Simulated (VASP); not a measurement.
# PaTe (Fm-3m) in VASP: single point with PBE

Aim: the single point of PaTe with PBE.

All numbers are computed with VASP 6.6.1; they aren't measurements. Logs are shortened: lines on timing, memory, paths and dates and some standing lists are left out, and cuts for length are marked.

## Step 1: The cell of the first run

It takes space group Fm-3m (No. 225, cubic). Conventional cell: a = 6.142 Å, b = 6.142 Å, c = 6.142 Å, α = 90.00°, β = 90.00°, γ = 90.00°. Within 4.0 Å of Pa (site symmetry m-3m) lie 6 Te at 3.07 Å. Within 4.0 Å of Te (site symmetry m-3m) lie 6 Pa at 3.07 Å.

## Step 2: Single point, PBE, non-collinear spin, typed start, spin-orbit coupling

The input, POSCAR:

```
PaTe
1.0
    0.0000000000      3.0711137208      3.0711137208
    3.0711137208      0.0000000000      3.0711137208
    3.0711137208      3.0711137208      0.0000000000
Pa Te
1 1
Direct
    0.5000000000      0.5000000000      0.5000000000
    0.0000000000      0.0000000000      0.0000000000
```

The input, INCAR.step1:

```
ALGO = Normal
EDIFF = 1E-7
ENCUT = 520
GGA = PE
GGA_COMPAT = False
ISIF = 2
ISMEAR = 0
LASPH = True
LCHARG = True
LMAXMIX = 6
LNONCOLLINEAR = True
LORBMOM = True
LREAL = False
LSORBIT = True
LWAVE = False
MAGMOM = 0 0 2 0 0 0
NBANDS = 31
NELM = 150
PREC = Accurate
SIGMA = 0.05
```

The input, KPOINTS.step1:

```
k-points
0
Gamma
  10 10 10
```

The input, INCAR.step2:

```
ALGO = Normal
EDIFF = 1E-7
ENCUT = 520
GGA = PE
GGA_COMPAT = False
ICHARG = 11
ISIF = 2
ISMEAR = -5
LASPH = True
LCHARG = False
LMAXMIX = 6
LNONCOLLINEAR = True
LORBIT = 11
LORBMOM = True
LREAL = False
LSORBIT = True
LWAVE = False
MAGMOM = 0 0 2 0 0 0
NEDOS = 1001
NELM = 150
PREC = Accurate
SIGMA = 0.05
```

The input, KPOINTS.step2:

```
k-points
0
Gamma
  15 15 15
```

Potentials or basis: VASP PAW PBE potentials, release 64 (Pa, Te).

Launch:

```sh
$ cat potpaw_PBE.64/Pa/POTCAR potpaw_PBE.64/Te/POTCAR > POTCAR
$ cp INCAR.step1 INCAR
$ cp KPOINTS.step1 KPOINTS
$ mpirun -np 1 vasp_ncl > vasp.out
$ cp INCAR.step2 INCAR
$ cp KPOINTS.step2 KPOINTS
$ mpirun -np 1 vasp_ncl > vasp.out
```

OUTCAR:

```text
EDIFF = 1E-7
   ENCUT = 520
   GGA = PE
   ICHARG = 11
   ISIF = 2
   ISMEAR = -5
   LASPH = True
   LNONCOLLINEAR = True
   LORBIT = 11
   LREAL = False
   LSORBIT = True
   NELM = 150
   PREC = Accurate

 ion  position               nearest neighbor table
   1  0.500  0.500  0.500-   2 3.07   2 3.07   2 3.07   2 3.07   2 3.07   2 3.07
   2  0.000  0.000  0.000-   1 3.07   1 3.07   1 3.07   1 3.07   1 3.07   1 3.07

  LATTYP: Found a face centered cubic cell.
 ALAT       =     6.1422274416

  Lattice vectors:

 A1 = (   0.0000000000,   3.0711137208,   3.0711137208)
 A2 = (   3.0711137208,   0.0000000000,   3.0711137208)
 A3 = (   3.0711137208,   3.0711137208,   0.0000000000)

Analysis of symmetry for initial positions (statically):
=====================================================================
 Subroutine PRICEL returns:
 Original cell was already a primitive cell.

 Routine SETGRP: Setting up the symmetry group for a
 face centered cubic supercell.

 Subroutine GETGRP returns: Found 48 space group operations
 (whereof 48 operations were pure point group operations)
 out of a pool of 48 trial point group operations.

The static configuration has the point symmetry O_h .

Analysis of symmetry for dynamics (positions and initial velocities):
=====================================================================
 Subroutine PRICEL returns:
 Original cell was already a primitive cell.

 Routine SETGRP: Setting up the symmetry group for a
 face centered cubic supercell.

 Subroutine GETGRP returns: Found 48 space group operations
 (whereof 48 operations were pure point group operations)
 out of a pool of 48 trial point group operations.

The dynamic configuration has the point symmetry O_h .

Analysis of structural, dynamic, and magnetic symmetry:
=====================================================================
 Subroutine PRICEL returns:
 Original cell was already a primitive cell.

 Routine SETGRP: Setting up the symmetry group for a
 face centered cubic supercell.

 Subroutine GETGRP returns: Found  8 space group operations
 (whereof  8 operations were pure point group operations)
 out of a pool of 48 trial point group operations.

The overall configuration has the point symmetry C_4h.

 Subroutine INISYM returns: Found  8 space group operations
 (whereof  8 operations are pure point group operations),
 and found     1 'primitive' translations

----------------------------------------------------------------------------------------

                                     Primitive cell

  volume of cell :      57.9319

  direct lattice vectors                    reciprocal lattice vectors
     0.000000000  3.071113721  3.071113721    -0.162807387  0.162807387  0.162807387
     3.071113721  0.000000000  3.071113721     0.162807387 -0.162807387  0.162807387
     3.071113721  3.071113721  0.000000000     0.162807387  0.162807387 -0.162807387

  length of vectors
     4.343210676  4.343210676  4.343210676     0.281990666  0.281990666  0.281990666

  position of ions in fractional coordinates (direct lattice)
     0.500000000  0.500000000  0.500000000
     0.000000000  0.000000000  0.000000000

  ion indices of the primitive-cell ions
   primitive index   ion index
                 1           1
                 2           2

----------------------------------------------------------------------------------------

 KPOINTS: k-points

Automatic generation of k-mesh.
 Grid dimensions read from file:
 generate k-points for:   15   15   15

 Generating k-lattice:

  Cartesian coordinates                     Fractional coordinates (reciprocal lattice)
    -0.010853826  0.010853826  0.010853826     0.066666667  0.000000000  0.000000000
     0.010853826 -0.010853826  0.010853826     0.000000000  0.066666667  0.000000000
     0.010853826  0.010853826 -0.010853826     0.000000000  0.000000000  0.066666667

  Length of vectors
     0.018799378  0.018799378  0.018799378

  Shift w.r.t. Gamma in fractional coordinates (k-lattice)
     0.000000000  0.000000000  0.000000000

 TETIRR: Found   2630 inequivalent tetrahedra from    20250

[... 49 lines left out ...]
   NELM   =    150;   NELMIN=  2; NELMDL=  0     # of ELM steps
   EDIFF  = 0.1E-06   stopping-criterion for ELM
   LREAL  =      F    real-space projection
   EDIFFG = 0.1E-05   stopping-criterion for IOM
   NSW    =      0    number of steps for IOM
   IBRION =     -1    ionic relax: 0-MD 1-quasi-New 2-CG
   NFREE  =      0    steps in history (QN), initial steepest desc. (CG)
   ISIF   =      2    stress and relaxation
   ISYM   =      2    0-nonsym 1-usesym 2-fastsym
   POTIM  = 0.5000    time-step for ionic-motion
   TEBEG  =    0.0;   TEEND  =   0.0 temperature during run
   PSTRESS=    0.0 pullay stress
   NELECT =      19.0000    total number of electrons
   NUPDOWN=      -1.0000    fix difference up-down
   EMIN   =  10.00;   EMAX   =-10.00  energy-range for DOS
   EFERMI =   0.00;   METHOD = LEGACY
   ISMEAR =    -5;   SIGMA  =   0.05  broadening in eV -4-tet -1-fermi 0-gaus
   EFERMI_NEDOS =   21; number of points for ismear=-14 and -15
   IALGO  =     38    algorithm
   IMIX   =      4    mixing-type and parameters
     AMIX     =   0.40;   BMIX     =  1.00
     AMIX_MAG =   1.60;   BMIX_MAG =  1.00
  volume/ion in A,a.u.               =      28.97       195.47
  Fermi-wavevector in a.u.,A,eV,Ry     =   1.128981  2.133466 17.341973  1.274599
  Thomas-Fermi vector in A             =   2.265673
   LORBIT       =     11    0 simple, 1 ext, 2 COOP (PROOUT), +10 PAW based schemes
   GGA     = PE    functional components
   LHFCALC =     F    Hartree Fock is set to
   AEXX    =    0.0000 exact exchange contribution
   IVDW    =     0    specifies the selected vdW correction
   LEPSILON=     F    determine dielectric tensor
   LRPA    =     F    only Hartree local field effects (RPA)
 Fermi weights with tetrahedron method with Bloechl corrections
  energy-cutoff  :      520.00
  volume of cell :       57.93
 maximum number of plane-waves:      3168

 number of electron      19.0000000 magnetization      -0.0000000     -0.0000000      0.5176462

 Free energy of the ion-electron system (eV)
  ---------------------------------------------------
  ext. energy  EPLUGINS =         0.00000000
  ---------------------------------------------------
  free energy    TOTEN  =       -16.06289957 eV

  energy without entropy =      -16.06289957  energy(sigma->0) =      -16.06289957

 E-fermi :  10.0862     XC(G=0): -10.6129

 val. band max:       10.0912189660   @ k =  -0.1333   0.1333   0.3333
 cond. band min:      10.0572882840   @ k =   0.0000   0.0000   0.0000
 fundamental gap:     -0.0339306820
 Fermi energy:        10.0861997990

 k-point     1 :       0.0000    0.0000    0.0000
  band No.  band energies     occupation
      1     -32.3861      1.00000
      2     -32.1369      1.00000
      3     -13.9153      1.00000
      4     -13.7578      1.00000
      5      -6.8529      1.00000
      6      -6.7897      1.00000
[... 733 lines left out ...]
     27      11.0790      0.00000
     28      11.1934      0.00000

 [... further k-points ...]
[... 5 lines left out ...]
  --------------------------------------------------------------------------------------
  -------------------------------------------------------------------------------------
  Total        0.0767206      0.0767206      0.0825875      0.0000001      0.0000000     -0.0000000
  in kB        2.1218026      2.1218026      2.2840579      0.0000035      0.0000000     -0.0000000
  external PRESSURE =       2.1758877 kB  Pullay stress =       0.0000000 kB

 VOLUME and BASIS-vectors are now :
 -----------------------------------------------------------------------------
  energy-cutoff  :      520.00
  volume of cell :       57.93
      direct lattice vectors                 reciprocal lattice vectors
     0.000000000  3.071113721  3.071113721    -0.162807387  0.162807387  0.162807387
     3.071113721  0.000000000  3.071113721     0.162807387 -0.162807387  0.162807387
     3.071113721  3.071113721  0.000000000     0.162807387  0.162807387 -0.162807387

 POSITION                                       TOTAL-FORCE (eV/Angst)
 -----------------------------------------------------------------------------------
      3.07111      3.07111      3.07111         0.000000     -0.000000      0.000000
      0.00000      0.00000      0.00000        -0.000000      0.000000      0.000000
 -----------------------------------------------------------------------------------
    total drift:                               -0.000000     -0.000000     -0.000000

  FREE ENERGIE OF THE ION-ELECTRON SYSTEM (eV)
  ---------------------------------------------------
  free  energy   TOTEN  =       -16.0628995709 eV

  energy  without entropy=      -16.0628995709  energy(sigma->0) =      -16.06289957

 orbital moment (x)

 # of ion     p       d       f       tot
 ------------------------------------------------
  1         0.000  -0.000  -0.000  -0.000
  2         0.000   0.000   0.000   0.000
 ------------------------------------------------
            0.000  -0.000  -0.000  -0.000

 orbital moment (y)

 # of ion     p       d       f       tot
 ------------------------------------------------
  1         0.000   0.000  -0.000  -0.000
  2        -0.000  -0.000   0.000  -0.000
 ------------------------------------------------
           -0.000   0.000  -0.000  -0.000

 orbital moment (z)

 # of ion     p       d       f       tot
 ------------------------------------------------
  1        -0.002  -0.025  -0.672  -0.700
  2        -0.001   0.005   0.000   0.003
 ------------------------------------------------
           -0.004  -0.021  -0.672  -0.697

 Spin-Orbit-Coupling matrix elements

 Ion:    1  E_soc:     -4.5130145
 l=   1
     0.0000000    -0.6712288    -0.6712870
    -0.6712288     0.0000000    -0.6712288
    -0.6712870    -0.6712288     0.0000000
 l=   2
     0.0000000    -0.0043684     0.0000000    -0.0043684    -0.0171380
    -0.0043684     0.0000000    -0.0128474    -0.0044137    -0.0042745
     0.0000000    -0.0128474     0.0000000    -0.0128474     0.0000000
    -0.0043684    -0.0044137    -0.0128474     0.0000000    -0.0042745
    -0.0171380    -0.0042745     0.0000000    -0.0042745     0.0000000
 l=   3
     0.0000000    -0.0044789     0.0000000     0.0000000     0.0000000    -0.0085867    -0.0477638
    -0.0044789     0.0000000    -0.0059723     0.0000000    -0.0059723    -0.0094865    -0.0044789
     0.0000000    -0.0059723     0.0000000    -0.0298338    -0.0066750    -0.0082808     0.0000000
     0.0000000     0.0000000    -0.0298338     0.0000000    -0.0298338     0.0000000     0.0000000
     0.0000000    -0.0059723    -0.0066750    -0.0298338     0.0000000    -0.0082808     0.0000000
    -0.0085867    -0.0094865    -0.0082808     0.0000000    -0.0082808     0.0000000    -0.0085867
    -0.0477638    -0.0044789     0.0000000     0.0000000     0.0000000    -0.0085867     0.0000000

 Ion:    2  E_soc:     -0.1994941
 l=   1
     0.0000000    -0.0337997    -0.0337815
    -0.0337997     0.0000000    -0.0337997
    -0.0337815    -0.0337997     0.0000000
 l=   2
     0.0000000    -0.0001646     0.0000000    -0.0001646     0.0007436
    -0.0001646     0.0000000     0.0005245    -0.0001769     0.0001736
     0.0000000     0.0005245     0.0000000     0.0005245     0.0000000
    -0.0001646    -0.0001769     0.0005245     0.0000000     0.0001736
     0.0007436     0.0001736     0.0000000     0.0001736     0.0000000
 l=   3
     0.0000000     0.0000000     0.0000000     0.0000000     0.0000000     0.0000000     0.0000000
     0.0000000     0.0000000     0.0000000     0.0000000     0.0000000     0.0000000     0.0000000
     0.0000000     0.0000000     0.0000000     0.0000000     0.0000000     0.0000000     0.0000000
     0.0000000     0.0000000     0.0000000     0.0000000     0.0000000     0.0000000     0.0000000
     0.0000000     0.0000000     0.0000000     0.0000000     0.0000000     0.0000000     0.0000000
     0.0000000     0.0000000     0.0000000     0.0000000     0.0000000     0.0000000     0.0000000
     0.0000000     0.0000000     0.0000000     0.0000000     0.0000000     0.0000000     0.0000000

 total charge

# of ion       s       p       d       f       tot
--------------------------------------------------
    1        2.106   5.912   1.129   1.488  10.636
    2        1.338   2.114   0.088   0.000   3.539
--------------------------------------------------
tot          3.444   8.026   1.217   1.488  14.175

 magnetization (x)

# of ion       s       p       d       f       tot
--------------------------------------------------
    1        0.000   0.000   0.000   0.000   0.000
    2        0.000   0.000   0.000   0.000   0.000
--------------------------------------------------
tot          0.000   0.000   0.000   0.000   0.000

 magnetization (y)

# of ion       s       p       d       f       tot
--------------------------------------------------
    1        0.000   0.000   0.000   0.000   0.000
    2        0.000   0.000   0.000   0.000   0.000
--------------------------------------------------
tot          0.000   0.000   0.000   0.000   0.000

 magnetization (z)

# of ion       s       p       d       f       tot
--------------------------------------------------
    1        0.004   0.007   0.045   0.383   0.440
    2       -0.002  -0.014   0.007   0.000  -0.009
--------------------------------------------------
tot          0.002  -0.007   0.053   0.383   0.430
```

Run time: 36 min. Hardware: 1 thread of Intel Xeon Platinum 8488C (Sapphire Rapids), shared host; peak memory 1.2 GiB.

Results:

- Net moment: 0.52 μB per cell
- Valence electrons inside the program's atomic spheres: Pa 10.64; Te 3.54

Moments on the atoms (μB; x, y, z):
```
Pa   0.00  0.00  0.44
Te   0.00  0.00 -0.01
```
